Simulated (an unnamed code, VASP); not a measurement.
ScAlN2: VASP beside the unnamed code

INCAR

```
SYSTEM = ScAlN2
PREC = Accurate ; ENCUT = 1330
EDIFF = 1E-6 ; ISMEAR = 0
SIGMA = 0.1 ; LREAL = .FALSE.
LASPH = .TRUE. ; NELM = 120
ALGO = Normal ; ISIF = 2
LWAVE = .FALSE. ; LCHARG = .TRUE.
GGA = PE ; LELF = .TRUE.
LVHAR = .TRUE. ; NBANDS = 20
GGA_COMPAT = .FALSE.
```

Contents of KPOINTS:

```
regular mesh
0
G
  6 6 4
  0 0 0
```

File POSCAR:

```
ScAlN2
1.0
    2.6602130300      0.0000000000      0.0000000000
    0.0000000000      3.4571557700      0.0000000000
    0.0000000000      0.0000000000      6.1420655100
Sc Al N
1 1 2
Direct
    0.0000000000      0.0000000000      0.0000000000
    0.0000000000      0.5000000000      0.5000000000
    0.0000000000      0.0000000000      0.3183432800
    0.0000000000      0.0000000000      0.6816567200
```

Input for the unnamed code:

```yaml
crystal:
  lattice:
    - [2.66021303, 0.0, 0.0]
    - [0.0, 3.45715577, 0.0]
    - [0.0, 0.0, 6.14206551]
  atoms:
    - { symbol: Sc, position: [0.0, 0.0, 0.0] }
    - { symbol: Al, position: [0.0, 0.5, 0.5] }
    - { symbol: "N", position: [0.0, 0.0, 0.31834328] }
    - { symbol: "N", position: [0.0, 0.0, 0.68165672] }
basis:
  ecutwfc: 420
kpoints:
  mp_grid: { grid: [6, 6, 4] }
hamiltonian:
  xc: pbe
scf:
  occupations: { method: gaussian, width: 0.1 }
  lower_state_search: "off"
output:
  forces: true
  stress: true
  eigenvalues: true
```

Alike in both runs: task single point; functional PBE; k mesh 6 × 6 × 4; occupations gaussian, width 0.1 eV; no spin polarisation.

|  | VASP | unnamed code |
| --- | --- | --- |
| version | VASP 6.6.1 | unnamed code |
| potentials or method | VASP PAW PBE potentials, release 64 (Sc_sv, Al, N_h) | scalar-relativistic, plane waves, PAW |
| plane-wave cutoff (eV) | 1330 | 420 |
| valence electrons in the cell | 24 | 24 |

|  | VASP | unnamed code | unnamed code less VASP |
| --- | --- | --- | --- |
| gap on the k mesh at the Fermi level (eV) | none | none | - |
| pressure (GPa) | 4.0 | 3.9 | -0.19 |
| traceless stress, the component that is largest in VASP (GPa) | -35.28 | -35.05 | +0.233 |
| rms of the force components (eV/Å) | 0.191 | 0.147 | -0.0438 |

Atom by atom the forces differ by 0.044 eV/Å (rms over components). A gap of «none» marks a metal or a gap that the smearing closes. With one functional, cell and mesh, what is left measures potentials, basis and numerics.

The k mesh is coarse, so the values compare programs but aren't converged.

How long it took:

- unnamed code: 4.8 s of wall time on 1 thread of an Intel Xeon at 2.5 GHz (Skylake/Cascade Lake), started by `dft run input.yaml --threads 1 --pin off --max-ram 2560MiB --backend cpu --events-out ev --progress --plain --runs-dir out`.

Each time is that of a single run on a host shared with other jobs, which can slow it. A time includes anything else that the run computed. The unnamed code was a development build.
